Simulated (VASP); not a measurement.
# NbNO3 (R-3c) in VASP: single point with PBE

Aim: the single point of NbNO3 with PBE.

Program: VASP 6.6.1. These are calculated values, not measurements. Logs are shortened: lines on timing, memory, paths and dates and some standing lists are left out, and cuts for length are marked.

## Step 1: The cell of the first run

Symmetry: R-3c, No. 167, trigonal system. Conventional cell: a = 4.998 Å, b = 4.998 Å, c = 14.787 Å, α = 90.00°, β = 90.00°, γ = 120.00°. Within 2.7 Å of Nb (site symmetry -3) lie 6 O at 2.02 Å. Within 2.4 Å of N (site symmetry 32) lie 3 O at 1.80 Å. O (site symmetry 2) has 1 N at 1.80 Å and 2 Nb at 2.02 Å within 2.4 Å.

## Step 2: Single point, PBE

Contents of INCAR:

```
SYSTEM = NbNO3
PREC     = Accurate       ! precision mode
ENCUT    = 520            ! plane-wave cutoff, eV
EDIFF    = 1E-6           ! SCF threshold, eV
ISMEAR   = 1              ! smearing method
SIGMA    = 0.0258         ! smearing width, eV
LREAL    = .FALSE.        ! projectors in reciprocal space
LASPH    = .TRUE.         ! aspherical terms in the spheres
NELM     = 100            ! most SCF steps
ALGO     = Normal         ! electronic algorithm
ISIF     = 2              ! what is computed and relaxed
LWAVE    = .FALSE.        ! write WAVECAR
LCHARG   = .FALSE.        ! write CHGCAR
GGA      = PE             ! functional
NBANDS   = 47             ! bands
```

Contents of KPOINTS:

```
Automatic mesh
0
G
  5 5 5
  0 0 0
```

Contents of POSCAR:

```
NbNO3
1.0
    2.0349568956     -4.5652319406      0.0000014322
    0.0000000000      2.7361567366     -4.1828027148
    5.7069037665     -0.1922997865     -0.1257918176
Nb N O
2 2 6
Direct
    0.0000000000      0.0000000000      0.0000000000
    0.0000000000      0.5000000000      0.5000000000
    0.5000000000      0.7500000000      0.7500000000
    0.5000000000      0.2500000000      0.2500000000
    0.8591308541      0.7500000000      0.7500000000
    0.5000000000      0.1091308541      0.7500000000
    0.1408691459      0.3908691459      0.7500000000
    0.1408691459      0.2500000000      0.2500000000
    0.5000000000      0.8908691459      0.2500000000
    0.8591308541      0.6091308541      0.2500000000
```

Potentials or basis: VASP PAW PBE potentials, release 64 (Nb_sv, N, O).

The run is started by

```bash
cat potpaw_PBE.64/Nb_sv/POTCAR potpaw_PBE.64/N/POTCAR potpaw_PBE.64/O/POTCAR > POTCAR
mpirun -np 1 vasp_std > vasp.out
```

OUTCAR:

```text
SYSTEM = NbNO3
   PREC = Accurate
   ENCUT = 520
   EDIFF = 1E-6
   ISMEAR = 1
   LREAL = .FALSE.
   LASPH = .TRUE.
   NELM = 100
   ISIF = 2
   GGA = PE

 ion  position               nearest neighbor table
   1  0.000  0.000  0.000-   6 2.02   9 2.02  10 2.02   7 2.02   5 2.02   8 2.02
   2  0.000  0.500  0.500-   5 2.02   8 2.02   9 2.02   6 2.02  10 2.02   7 2.02
   3  0.500  0.750  0.750-   6 1.80   5 1.80   7 1.80
   4  0.500  0.250  0.250-   9 1.80   8 1.80  10 1.80
   5  0.859  0.750  0.750-   3 1.80   2 2.02   1 2.02
   6  0.500  0.109  0.750-   3 1.80   1 2.02   2 2.02
   7  0.141  0.391  0.750-   3 1.80   1 2.02   2 2.02
   8  0.141  0.250  0.250-   4 1.80   2 2.02   1 2.02
   9  0.500  0.891  0.250-   4 1.80   1 2.02   2 2.02
  10  0.859  0.609  0.250-   4 1.80   1 2.02   2 2.02

  LATTYP: Found a trigonal (rhomboedric) cell.
 ALAT       =     5.7115281133
 COS(alpha) =     0.6170876362

  Lattice vectors:

 A1 = (   3.6719468709,   1.6367754175,   4.0570094650)
 A2 = (   5.7069037665,  -0.1922997865,  -0.1257918176)
 A3 = (   3.6719468709,   4.3729321541,  -0.1257932498)

Analysis of symmetry for initial positions (statically):
=====================================================================
 Subroutine PRICEL returns:
 Original cell was already a primitive cell.

 Routine SETGRP: Setting up the symmetry group for a
 trigonal (rhombohedral) supercell.

 Subroutine GETGRP returns: Found 12 space group operations
 (whereof  6 operations were pure point group operations)
 out of a pool of 12 trial point group operations.

The static configuration has the point symmetry S_6 .
 The point group associated with its full space group is D_3d.

Analysis of symmetry for dynamics (positions and initial velocities):
=====================================================================
 Subroutine PRICEL returns:
 Original cell was already a primitive cell.

 Routine SETGRP: Setting up the symmetry group for a
 trigonal (rhombohedral) supercell.

 Subroutine GETGRP returns: Found 12 space group operations
 (whereof  6 operations were pure point group operations)
 out of a pool of 12 trial point group operations.

The dynamic configuration has the point symmetry S_6 .
 The point group associated with its full space group is D_3d.

 Subroutine INISYM returns: Found 12 space group operations
 (whereof  6 operations are pure point group operations),
 and found     1 'primitive' translations

----------------------------------------------------------------------------------------

                                     Primitive cell

  volume of cell :     106.6387

  direct lattice vectors                    reciprocal lattice vectors
     2.034956896 -4.565231941  0.000001432    -0.010770366 -0.223847869 -0.146428817
     0.000000000  2.736156737 -4.182802715    -0.005385183 -0.002400527 -0.240644440
     5.706903766 -0.192299786 -0.125791818     0.179066841  0.079819248  0.052213309

  length of vectors
     4.998238914  4.998238914  5.711528113     0.267703694  0.240716658  0.202884883

  position of ions in fractional coordinates (direct lattice)
     0.000000000  0.000000000  0.000000000
     1.000000000  0.500000000  0.500000000
     0.500000000  0.750000000  0.750000000
     0.500000000  0.250000000  0.250000000
     0.859130854  0.750000000  0.750000000
     0.500000000  0.109130854  0.750000000
     0.140869146  0.390869146  0.750000000
     0.140869146  0.250000000  0.250000000
     0.500000000  0.890869146  0.250000000
     0.859130854  0.609130854  0.250000000

  ion indices of the primitive-cell ions
   primitive index   ion index
                 1           1
                 2           2
                 3           3
                 4           4
                 5           5
                 6           6
                 7           7
                 8           8
                 9           9
                10          10

----------------------------------------------------------------------------------------

 KPOINTS: Automatic mesh

Automatic generation of k-mesh.
 Grid dimensions read from file:
 generate k-points for:    5    5    5

 Generating k-lattice:

  Cartesian coordinates                     Fractional coordinates (reciprocal lattice)
    -0.002154073 -0.044769574 -0.029285763     0.200000000 -0.000000000  0.000000000
    -0.001077037 -0.000480105 -0.048128888    -0.000000000  0.200000000 -0.000000000
     0.035813368  0.015963850  0.010442662    -0.000000000  0.000000000  0.200000000

  Length of vectors
     0.053540739  0.048143332  0.040576977

  Shift w.r.t. Gamma in fractional coordinates (k-lattice)
     0.000000000  0.000000000  0.000000000

 Subroutine IBZKPT returns following result:
 ===========================================

 Found     19 irreducible k-points:

 Following reciprocal coordinates:
            Coordinates               Weight
  0.000000  0.000000  0.000000      1.000000
  0.200000 -0.000000 -0.000000      6.000000
  0.400000  0.000000 -0.000000      6.000000
  0.000000  0.200000  0.000000      6.000000
  0.200000  0.200000  0.000000     12.000000
  0.400000  0.200000  0.000000      6.000000
[... 11 lines left out ...]
  0.000000  0.000000  0.400000      2.000000
 -0.200000  0.000000  0.400000      6.000000
   k-points           NKPTS =     19   k-points in BZ     NKDIM =     19   number of bands    NBANDS=     47
   number of dos      NEDOS =    301   number of ions     NIONS =     10
   total plane-waves  NPLWV =  67200
   dimension x,y,z NGX =    40 NGY =   40 NGZ =   42
   dimension x,y,z NGXF=    80 NGYF=   80 NGZF=   84
   ions per type =               2   2   6
   NGX,Y,Z   is equivalent  to a cutoff of  13.30, 13.30, 12.22 a.u.
   NGXF,Y,Z  is equivalent  to a cutoff of  26.61, 26.61, 24.45 a.u.
 SYSTEM =  NbNO3
   PREC   = accura    normal or accurate (medium, high low for compatibility)
   ISTART =      0    job   : 0-new  1-cont  2-samecut
   ICHARG =      2    charge: 1-file 2-atom 10-const
   ISPIN  =      1    spin polarized calculation?
   LNONCOLLINEAR =      F non collinear calculations
   LSORBIT =      F    spin-orbit coupling
   LASPH  =      T    aspherical Exc in radial PAW
   ENCUT  =  520.0 eV  38.22 Ry    6.18 a.u.   9.29  9.29 10.62*2*pi/ulx,y,z
   NELM   =    100;   NELMIN=  2; NELMDL= -5     # of ELM steps
   EDIFF  = 0.1E-05   stopping-criterion for ELM
   LREAL  =      F    real-space projection
   EDIFFG = 0.1E-04   stopping-criterion for IOM
   NSW    =      0    number of steps for IOM
   IBRION =     -1    ionic relax: 0-MD 1-quasi-New 2-CG
   NFREE  =      0    steps in history (QN), initial steepest desc. (CG)
   ISIF   =      2    stress and relaxation
   ISYM   =      2    0-nonsym 1-usesym 2-fastsym
   POTIM  = 0.5000    time-step for ionic-motion
   TEBEG  =    0.0;   TEEND  =   0.0 temperature during run
   PSTRESS=    0.0 pullay stress
   NELECT =      72.0000    total number of electrons
   NUPDOWN=      -1.0000    fix difference up-down
   EMIN   =  10.00;   EMAX   =-10.00  energy-range for DOS
   EFERMI =   0.00;   METHOD = LEGACY
   ISMEAR =     1;   SIGMA  =   0.03  broadening in eV -4-tet -1-fermi 0-gaus
   EFERMI_NEDOS =   21; number of points for ismear=-14 and -15
   IALGO  =     38    algorithm
   IMIX   =      4    mixing-type and parameters
     AMIX     =   0.40;   BMIX     =  1.00
     AMIX_MAG =   1.60;   BMIX_MAG =  1.00
  volume/ion in A,a.u.               =      10.66        71.96
  Fermi-wavevector in a.u.,A,eV,Ry     =   1.436197  2.714019 28.064217  2.062662
  Thomas-Fermi vector in A             =   2.555412
   LORBIT       =      0    0 simple, 1 ext, 2 COOP (PROOUT), +10 PAW based schemes
   GGA     = PE    functional components
   LHFCALC =     F    Hartree Fock is set to
   AEXX    =    0.0000 exact exchange contribution
   IVDW    =     0    specifies the selected vdW correction
   LEPSILON=     F    determine dielectric tensor
   LRPA    =     F    only Hartree local field effects (RPA)
 non-spin polarized calculation
 Methfessel and Paxton  Order N= 1 SIGMA  =   0.03
  energy-cutoff  :      520.00
  volume of cell :      106.64
 maximum number of plane-waves:      2885
 NGX is ok and might be reduce to    40

 number of electron      72.0000011 magnetization

 Free energy of the ion-electron system (eV)
  ---------------------------------------------------
  ext. energy  EPLUGINS =         0.00000000
  ---------------------------------------------------
  free energy    TOTEN  =       -73.76244610 eV

  energy without entropy =      -73.76248623  energy(sigma->0) =      -73.76245948

 E-fermi :   6.2003     XC(G=0): -11.3004

 val. band max:        6.1909005262   @ k =   0.4000   0.0000  -0.0000
 cond. band min:       6.2589605087   @ k =   0.0000   0.0000   0.0000
 fundamental gap:      0.0680599825
 Fermi energy:         6.2003196716

 k-point     1 :       0.0000    0.0000    0.0000
  band No.  band energies     occupation
      1     -50.7337      2.00000
      2     -50.7201      2.00000
      3     -26.9623      2.00000
      4     -26.8993      2.00000
      5     -26.8993      2.00000
      6     -26.7612      2.00000
[... 39 lines left out ...]
     46       9.2320      0.00000
     47      11.1799      0.00000

 k-point     2 :       0.2000   -0.0000   -0.0000
  band No.  band energies     occupation
      1     -50.7321      2.00000
      2     -50.7217      2.00000
      3     -26.9500      2.00000
      4     -26.9033      2.00000
      5     -26.8554      2.00000
      6     -26.8235      2.00000
[... 842 lines left out ...]
 k-point    19 :      -0.2000    0.0000    0.4000
  band No.  band energies     occupation
      1     -50.7273      2.00000
      2     -50.7264      2.00000
      3     -26.9186      2.00000
      4     -26.8853      2.00000
      5     -26.8584      2.00000
      6     -26.8186      2.00000
[... 39 lines left out ...]
     46       9.2590      0.00000
     47      11.3030      0.00000

------------------------ aborting loop because EDIFF is reached ----------------------------------------

  FORCE on cell =-STRESS in cart. coord.  units (eV):
  Direction    XX          YY          ZZ          XY          YZ          ZX
  --------------------------------------------------------------------------------------
  -------------------------------------------------------------------------------------
  Total       -0.2233303     -0.1940737     -0.1899234     -0.0162749     -0.0047455     -0.0106461
  in kB       -3.3553921     -2.9158303     -2.8534748     -0.2445198     -0.0712985     -0.1599513
  external PRESSURE =      -3.0415657 kB  Pullay stress =       0.0000000 kB

 VOLUME and BASIS-vectors are now :
 -----------------------------------------------------------------------------
  energy-cutoff  :      520.00
  volume of cell :      106.64
      direct lattice vectors                 reciprocal lattice vectors
     2.034956896 -4.565231941  0.000001432    -0.010770366 -0.223847869 -0.146428817
     0.000000000  2.736156737 -4.182802715    -0.005385183 -0.002400527 -0.240644440
     5.706903766 -0.192299786 -0.125791818     0.179066841  0.079819248  0.052213309

 POSITION                                       TOTAL-FORCE (eV/Angst)
 -----------------------------------------------------------------------------------
      0.00000      0.00000      0.00000         0.000000      0.000000     -0.000000
      2.85345      1.27193     -2.15430         0.000000      0.000000     -0.000000
      5.29766     -0.37472     -3.23145         0.000000      0.000000     -0.000000
      2.44420     -1.64665     -1.07715         0.000000      0.000000     -0.000000
      6.02847     -2.01424     -3.23144         0.004940     -0.011082      0.000000
      5.29766     -2.12824     -0.55082         0.000000      0.006642     -0.010154
      4.56684      0.28215     -1.72927        -0.004940      0.004440      0.010154
      1.71339     -0.00714     -1.07715        -0.004940      0.011082     -0.000000
      2.44420      0.10687     -3.75778         0.000000     -0.006642      0.010154
      3.17502     -2.30353     -2.57932         0.004940     -0.004440     -0.010154
 -----------------------------------------------------------------------------------
    total drift:                                0.000000     -0.000000     -0.000000

  FREE ENERGIE OF THE ION-ELECTRON SYSTEM (eV)
  ---------------------------------------------------
  free  energy   TOTEN  =       -73.7624460993 eV

  energy  without entropy=      -73.7624862290  energy(sigma->0) =      -73.76245948
```

It took 2 min on 1 thread of Intel Xeon Platinum 8259CL at 2.50GHz (Skylake/Cascade Lake), shared host; peak memory 0.28 GiB.

What came out:

- Free energy: -73.7624 eV
- Pressure: -0.3 GPa
- Largest force: 0.012 eV/Å
- Band gap on the k mesh: zero (bands 36 and 37 overlap by 0.01 eV)

Forces on the atoms (eV/Å):
```
Nb   0.000  0.000  0.000
Nb   0.000  0.000  0.000
N    0.000  0.000  0.000
N    0.000  0.000  0.000
O    0.005 -0.011  0.000
O    0.000  0.007 -0.010
O   -0.005  0.004  0.010
O   -0.005  0.011  0.000
O    0.000 -0.007  0.010
O    0.005 -0.004 -0.010
```

Levels at points of the mesh, in eV from the Fermi level:
| k point | band 33 | band 34 | band 35 | band 36 | band 37 | band 38 | band 39 | band 40 |
| --- | --- | --- | --- | --- | --- | --- | --- | --- |
| (0.00, 0.00, 0.00) | -2.06 | -1.55 | -0.74 | -0.02 | -0.02 | 0.06 | 0.56 | 0.87 |

The gap in the log of VASP goes by the Fermi energy; the results here count the filled bands.